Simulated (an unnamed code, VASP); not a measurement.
# Y in VASP and in the unnamed code

```xyz
2
Lattice="3.6426 0.0000 0.0000 -1.8213 3.1546 0.0000 0.0000 0.0000 5.8792" Properties=species:S:1:pos:R:3 pbc="T T T"
Y     0.0000    2.1030    1.4698
Y     1.8213    1.0515    4.4094
```

Alike in both runs: task relaxation of cell and atoms; functional LDA; k mesh 12 × 12 × 6; occupations gaussian, width 0.1 eV; no spin polarisation.

```csv
,VASP,unnamed code
version,VASP 6.6.1,unnamed code
potentials or method,"VASP PAW LDA potentials, release 64 (Y_sv)","scalar-relativistic, plane waves, PAW"
plane-wave cutoff (eV),600,420
valence electrons in the cell,22,22
```

VASP gave:

- gap on the k mesh at the Fermi level, each at its own relaxed structure (eV): none
- relaxed volume (Å³/atom): 29.86
- relaxed length of the cell vector where the two differ most in proportion (Å): 3.544

Task: Estimate the unnamed code's values.

Result: gap on the k mesh at the Fermi level, each at its own relaxed structure (eV): none; relaxed volume (Å³/atom): 29.95; relaxed length of the cell vector where the two differ most in proportion (Å): 3.548.

The unnamed code warns that its potentials were made for another functional, while VASP's fit it. LDA's correlation is that of Perdew and Zunger in VASP and of Perdew and Wang (1992) in the unnamed code. A gap of «none» marks a metal or a gap that the smearing closes.

How long it took:

- unnamed code: 5.3 s of wall time on 4 threads of an Arm Neoverse V2, started by `dft run input.yaml --threads 4 --pin off --max-ram 10240MiB --backend cpu --events-out ev --progress --plain --runs-dir out`.

Each time is that of a single run on a shared host, so it is rough. The unnamed code's time covers its whole relaxation, of 6 steps. The unnamed code was a development build. These times show the scale of the cost.
